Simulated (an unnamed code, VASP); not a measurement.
# Na2Hf: VASP beside the unnamed code

The input INCAR:

```
  PREC = Accurate
  ENCUT = 520
  EDIFF = 1E-6
  ISMEAR = 0
  SIGMA = 0.1
  LREAL = False
  LASPH = True
  NELM = 60
  ALGO = Normal
  ISIF = 2
  LWAVE = False
  LCHARG = False
  GGA = PE
  NBANDS = 33
```

File KPOINTS:

```
Automatic mesh
0
Gamma
  4 4 4
```

The input POSCAR:

```
Na2Hf
1.0
    0.0000000000      3.9477476885      3.9477476885
    3.9477476885      0.0000000000      3.9477476885
    3.9477476885      3.9477476885      0.0000000000
Na Hf
4 2
Direct
    0.6250000000      0.6250000000      0.6250000000
    0.1250000000      0.6250000000      0.6250000000
    0.6250000000      0.6250000000      0.1250000000
    0.6250000000      0.1250000000      0.6250000000
    0.0000000000      0.0000000000      0.0000000000
    0.2500000000      0.2500000000      0.2500000000
```

Input for the unnamed code:

```yaml
crystal:
  lattice:
    - [0.0, 3.9477476885, 3.9477476885]
    - [3.9477476885, 0.0, 3.9477476885]
    - [3.9477476885, 3.9477476885, 0.0]
  atoms:
    - { symbol: Na, position: [0.625, 0.625, 0.625] }
    - { symbol: Na, position: [0.125, 0.625, 0.625] }
    - { symbol: Na, position: [0.625, 0.625, 0.125] }
    - { symbol: Na, position: [0.625, 0.125, 0.625] }
    - { symbol: Hf, position: [0.0, 0.0, 0.0] }
    - { symbol: Hf, position: [0.25, 0.25, 0.25] }
basis:
  ecutwfc: 420
kpoints:
  mp_grid: { grid: [4, 4, 4] }
hamiltonian:
  xc: pbe
scf:
  occupations: { method: gaussian, width: 0.1 }
  lower_state_search: "off"
output:
  forces: true
  stress: true
  eigenvalues: true
```

Alike in both runs: task single point; functional PBE; k mesh 4 × 4 × 4; occupations gaussian, width 0.1 eV; no spin polarisation.

|  | VASP | unnamed code |
| --- | --- | --- |
| version | VASP 6.6.1 | unnamed code |
| potentials or method | VASP PAW PBE potentials, release 64 (Na_pv, Hf_pv) | scalar-relativistic, plane waves, PAW |
| plane-wave cutoff (eV) | 520 | 420 |
| valence electrons in the cell | 48 | 88 |

```csv
,VASP,unnamed code,unnamed code less VASP
gap on the k mesh at the Fermi level (eV),none,none,-
pressure (GPa),9.8,9.8,+0.01
```

A gap of «none» marks a metal or a gap that the smearing closes. VASP's potentials hold 48 valence electrons a cell and the unnamed code's 88, so a difference there can come from the potentials and not from the codes.

Neither program's run includes spin-orbit coupling.

Cost of the runs:

- unnamed code: 3.5 s of wall time on 1 thread of an Intel Xeon Platinum 8488C (Sapphire Rapids), started by `dft run input.yaml --threads 1 --pin off --max-ram 2560MiB --backend cpu --events-out ev --progress --plain --runs-dir out`.

Each time is that of a single run on a shared host, so it is rough. A run may also have computed things that aren't shown. The unnamed code was a development build. These times show the scale of the cost.
